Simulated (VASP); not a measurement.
# WS2 in VASP: single point with PBEsol+D3(BJ)

Aim: the single point of WS2 with PBEsol+D3(BJ).

Program: VASP 6.6.1. These are calculated values, not measurements. Logs are shortened: lines on timing, memory, paths and dates and some standing lists are left out, and cuts for length are marked.

## (1) The cell of the first run

The cell holds a sheet with vacuum, 3 atoms: a = 3.124 Å, b = 3.124 Å, c = 30.080 Å, α = 90.00°, β = 90.00°, γ = 120.00°.

## (2) Single point, PBEsol+D3(BJ)

INCAR reads:

```
SYSTEM = WS2
ALGO = Normal
DIPOL = 0.5 0.5 0.285
EDIFF = 1E-6
ENCUT = 400
GGA = PS
GGA_COMPAT = .False.
IDIPOL = 3
ISIF = 2
ISMEAR = 0
IVDW = 12
LASPH = .True.
LCHARG = .False.
LDIPOL = .True.
LREAL = .False.
LWAVE = .False.
NBANDS = 20
NELM = 120
NELMDL = -8
PREC = Accurate
SIGMA = 0.03
```

KPOINTS reads:

```
k-points
0
Gamma
  12 12 1
  0 0 0
```

POSCAR reads:

```
WS2
1.0
    3.1238467524      0.0000000000      0.0000000000
   -1.5619233762      2.7053306451      0.0000000000
    0.0000000000      0.0000000000     30.0800000023
S W
2 1
Direct
    0.6666666667      0.3333333333      0.2326289391
    0.6666666667      0.3333333333      0.3371848907
    0.3333333333      0.6666666667      0.2849069149
```

Potentials or basis: VASP PAW PBE potentials, release 64 (S, W_sv).

Run with:

```
> cat potpaw_PBE.64/S/POTCAR potpaw_PBE.64/W_sv/POTCAR > POTCAR
> mpirun -np 1 vasp_std > vasp.out
```

OUTCAR:

```text
SYSTEM = WS2
   EDIFF = 1E-6
   ENCUT = 400
   GGA = PS
   ISIF = 2
   ISMEAR = 0
   IVDW = 12
   LASPH = .True.
   LREAL = .False.
   NELM = 120
   NELMDL = -8
   PREC = Accurate
 IVDW          = 12

 ion  position               nearest neighbor table
   1  0.667  0.333  0.233-   3 2.39   3 2.39   3 2.39
   2  0.667  0.333  0.337-   3 2.39   3 2.39   3 2.39
   3  0.333  0.667  0.285-   1 2.39   2 2.39   1 2.39   2 2.39   1 2.39   2 2.39

  LATTYP: Found a hexagonal cell.
 ALAT       =     3.1238467524
 C/A-ratio  =     9.6291535362

  Lattice vectors:

 A1 = (   3.1238467524,   0.0000000000,   0.0000000000)
 A2 = (  -1.5619233762,   2.7053306451,   0.0000000000)
 A3 = (   0.0000000000,   0.0000000000,  30.0800000023)

Analysis of symmetry for initial positions (statically):
=====================================================================
 Subroutine PRICEL returns:
 Original cell was already a primitive cell.

 Routine SETGRP: Setting up the symmetry group for a
 hexagonal supercell.

 Subroutine GETGRP returns: Found 12 space group operations
 (whereof  6 operations were pure point group operations)
 out of a pool of 24 trial point group operations.

The static configuration has the point symmetry C_3v.
 The point group associated with its full space group is D_3h.

Analysis of symmetry for dynamics (positions and initial velocities):
=====================================================================
 Subroutine PRICEL returns:
 Original cell was already a primitive cell.

 Routine SETGRP: Setting up the symmetry group for a
 hexagonal supercell.

 Subroutine GETGRP returns: Found 12 space group operations
 (whereof  6 operations were pure point group operations)
 out of a pool of 24 trial point group operations.

The dynamic configuration has the point symmetry C_3v.
 The point group associated with its full space group is D_3h.

 Subroutine INISYM returns: Found 12 space group operations
 (whereof  6 operations are pure point group operations),
 and found     1 'primitive' translations

----------------------------------------------------------------------------------------

                                     Primitive cell

  volume of cell :     254.2072

  direct lattice vectors                    reciprocal lattice vectors
     3.123846752  0.000000000  0.000000000     0.320118136  0.184820292  0.000000000
[... 85 lines left out ...]
   NSW    =      0    number of steps for IOM
   IBRION =     -1    ionic relax: 0-MD 1-quasi-New 2-CG
   NFREE  =      0    steps in history (QN), initial steepest desc. (CG)
   ISIF   =      2    stress and relaxation
   ISYM   =      2    0-nonsym 1-usesym 2-fastsym
   POTIM  = 0.5000    time-step for ionic-motion
   TEBEG  =    0.0;   TEEND  =   0.0 temperature during run
   PSTRESS=    0.0 pullay stress
   NELECT =      26.0000    total number of electrons
   NUPDOWN=      -1.0000    fix difference up-down
   EMIN   =  10.00;   EMAX   =-10.00  energy-range for DOS
   EFERMI =   0.00;   METHOD = LEGACY
   ISMEAR =     0;   SIGMA  =   0.03  broadening in eV -4-tet -1-fermi 0-gaus
   EFERMI_NEDOS =   21; number of points for ismear=-14 and -15
   IALGO  =     38    algorithm
   IMIX   =      4    mixing-type and parameters
     AMIX     =   0.40;   BMIX     =  1.00
     AMIX_MAG =   1.60;   BMIX_MAG =  1.00
  volume/ion in A,a.u.               =      84.74       571.83
  Fermi-wavevector in a.u.,A,eV,Ry     =   0.765602  1.446779  7.975016  0.586147
  Thomas-Fermi vector in A             =   1.865759
   LORBIT       =      0    0 simple, 1 ext, 2 COOP (PROOUT), +10 PAW based schemes
   GGA     = PS    functional components
   LHFCALC =     F    Hartree Fock is set to
   AEXX    =    0.0000 exact exchange contribution
   IVDW    =    12    specifies the selected vdW correction
   LEPSILON=     F    determine dielectric tensor
   LRPA    =     F    only Hartree local field effects (RPA)
 non-spin polarized calculation
 Gauss-broadening in eV      SIGMA  =   0.03
  energy-cutoff  :      400.00
  volume of cell :      254.21
 maximum number of plane-waves:      4653
   NGX = 11   NGY = 11   NGZ = 99

 dipolmoment           0.000000      0.000000     -0.000026 electrons x Angstroem

 number of electron      26.0000005 magnetization

 dipolmoment           0.000000      0.000000      0.000005 electrons x Angstroem

 Free energy of the ion-electron system (eV)
  ---------------------------------------------------
  ext. energy  EPLUGINS =         0.00000000
  ---------------------------------------------------
  free energy    TOTEN  =       -25.24178952 eV

  energy without entropy =      -25.24178952  energy(sigma->0) =      -25.24178952

 E-fermi :  -2.8903     XC(G=0):  -2.6364

 val. band max:       -3.0787390845   @ k =   0.3333   0.3333   0.0000
 cond. band min:      -1.0882201837   @ k =   0.1667   0.1667   0.0000
 fundamental gap:      1.9905189008
 Fermi energy:        -2.8903480060

 k-point     1 :       0.0000    0.0000    0.0000
  band No.  band energies     occupation
      1     -76.9577      2.00000
      2     -41.2547      2.00000
      3     -41.0333      2.00000
      4     -41.0333      2.00000
      5     -18.0491      2.00000
      6     -16.3553      2.00000
[... 426 lines left out ...]
     19       4.1870      0.00000
     20       6.3030      0.00000

------------------------ aborting loop because EDIFF is reached ----------------------------------------

 vacuum level on the upper side and lower side of the slab       (xc-potential included)        -0.007        -0.007

 Edisp (eV)   -0.75641

 E8    (eV) :    -0.5100

  FORCE on cell =-STRESS in cart. coord.  units (eV):
  Direction    XX          YY          ZZ          XY          YZ          ZX
  --------------------------------------------------------------------------------------
  -------------------------------------------------------------------------------------
  Total       0.03181     0.03181     0.03600     0.00000     0.00000     0.00000
  in kB       0.20047     0.20047     0.22690     0.00000     0.00000     0.00000
  external pressure =        0.21 kB  Pullay stress =        0.00 kB

 VOLUME and BASIS-vectors are now :
 -----------------------------------------------------------------------------
  energy-cutoff  :      400.00
  volume of cell :      254.21
      direct lattice vectors                 reciprocal lattice vectors
     3.123846752  0.000000000  0.000000000     0.320118136  0.184820292  0.000000000
    -1.561923376  2.705330645  0.000000000     0.000000000  0.369640584  0.000000000
     0.000000000  0.000000000 30.080000002     0.000000000  0.000000000  0.033244681

 POSITION                                       TOTAL-FORCE (eV/Angst)
 -----------------------------------------------------------------------------------
      1.56192      0.90178      6.99748         0.000000      0.000000     -0.020046
      1.56192      0.90178     10.14252        -0.000000      0.000000      0.020046
     -0.00000      1.80355      8.57000        -0.000000     -0.000000      0.000000
 -----------------------------------------------------------------------------------
    total drift:                                0.000001     -0.000000      0.000216

  FREE ENERGIE OF THE ION-ELECTRON SYSTEM (eV)
  ---------------------------------------------------
  free  energy   TOTEN  =       -25.9981988981 eV

  energy  without entropy=      -25.9981988981  energy(sigma->0) =      -25.99819890

 vacuum level on the upper side and lower side of the slab         2.593         2.593
```

OSZICAR:

```text
N       E                     dE             d eps       ncg     rms          rms(c)
DAV:   1     0.163473768650E+03    0.16347E+03   -0.11779E+04   936   0.805E+02
DAV:   2    -0.100985818119E+02   -0.17357E+03   -0.16886E+03  1028   0.209E+02
DAV:   3    -0.262511002545E+02   -0.16153E+02   -0.16078E+02  1064   0.637E+01
[... 19 lines left out ...]
DAV:  23    -0.252417838870E+02   -0.88244E-05   -0.33405E-07   732   0.199E-03    0.349E-03
DAV:  24    -0.252417859946E+02   -0.21076E-05   -0.64341E-08   664   0.132E-03    0.241E-03
DAV:  25    -0.252417877469E+02   -0.17523E-05   -0.49097E-08   564   0.104E-03    0.832E-04
DAV:  26    -0.252417892539E+02   -0.15070E-05   -0.39355E-08   668   0.662E-04    0.115E-03
DAV:  27    -0.252417895191E+02   -0.26521E-06   -0.18211E-09   560   0.228E-04
   1 F= -.25998199E+02 E0= -.25998199E+02  d E =-.175775E-20
```

stdout:

```text
POSCAR found type information on POSCAR S W
 POSCAR found :  2 types and       3 ions
 scaLAPACK will be used
 -----------------------------------------------------------------------------
|                                                                             |
|                                                                             |
|     You enforced a specific xc type in the INCAR file but a different       |
|     I HOPE YOU KNOW WHAT YOU ARE DOING!                                     |
|                                                                             |
 -----------------------------------------------------------------------------

 LDA part: xc-table for (Slater+PW92), standard interpolation
 POSCAR, INCAR and KPOINTS ok, starting setup
 FFT: planning ... GRIDC
 FFT: planning ... GRID_SOFT
 FFT: planning ... GRID
 WAVECAR not read
 entering main loop
```

Wall time 2.5 min (1 thread of Intel Xeon (Emerald Rapids), shared host); peak memory 0.28 GiB.

What came out:

```yaml
Free_energy: -25.9982 eV
Largest_force: 0.020 eV/Å
Band_gap_on_the_k_mesh: 1.99 eV (least direct gap 2.04 eV)
Dispersion_energy_per_atom: -0.252 eV
```

Forces in eV/Å, atoms in the order of the input:
```
S    0.000  0.000 -0.020
S    0.000  0.000  0.020
W    0.000  0.000  0.000
```

Caveat: the PAW data sets were made with another functional, which shifts forces and pressure a little; spin-orbit coupling is left out, which moves the levels of the heavy elements.
